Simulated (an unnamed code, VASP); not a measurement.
## WS2: VASP beside the unnamed code

```xyz
3
Lattice="1.5837 0.9143 6.2633 -1.5837 0.9143 6.2633 0.0000 -1.8287 6.2633" Properties=species:S:1:pos:R:3 pbc="T T T"
W     0.0000    0.0000   18.7779
S     0.0000    0.0000   14.1952
S     0.0000    0.0000   10.8318
```

Alike in both runs: task single point; functional PBEsol; dispersion D3(BJ); k mesh 12 × 12 × 12; occupations gaussian, width 0.05 eV; no spin polarisation.

|  | VASP | unnamed code |
| --- | --- | --- |
| version | VASP 6.6.1 | unnamed code |
| potentials or method | VASP PAW PBE potentials, release 64 (W_sv, S) | scalar-relativistic, plane waves, PAW |
| plane-wave cutoff (eV) | 520 | 420 |
| valence electrons in the cell | 26 | 26 |

|  | VASP | unnamed code | unnamed code less VASP |
| --- | --- | --- | --- |
| gap on the k mesh at the Fermi level (eV) | 0.95 | 0.94 | -0.015 |
| least direct gap on the mesh (eV) | 2.03 | 2.03 | -0.004 |
| pressure (GPa) | -15.6 | -15.7 | -0.07 |
| traceless stress, the component that is largest in VASP (GPa) | -7.86 | -7.89 | -0.027 |
| rms of the force components (eV/Å) | 0.995 | 1.002 | +0.0065 |

VASP's potentials were made for PBE, not for PBEsol, and the unnamed code warns of the same on its side. Atom by atom the forces differ by 0.007 eV/Å (rms over components).

Neither program's run includes spin-orbit coupling.

Run times:

|  | VASP | unnamed code |
| --- | --- | --- |
| wall time | not given | 35 s |
| run on | 1 core | 1 thread |
| processor | virtual AMD Turin | Arm Neoverse N1 |
| launch command | `mpirun -np 1 vasp_std > vasp.out` | `dft run input.yaml --threads 1 --pin off --max-ram 2048MiB --backend cpu --events-out ev --progress --plain --runs-dir out` |

Each time is that of a single run on a shared host, so it is rough. A run may also have computed things that aren't shown. The unnamed code was a development build.
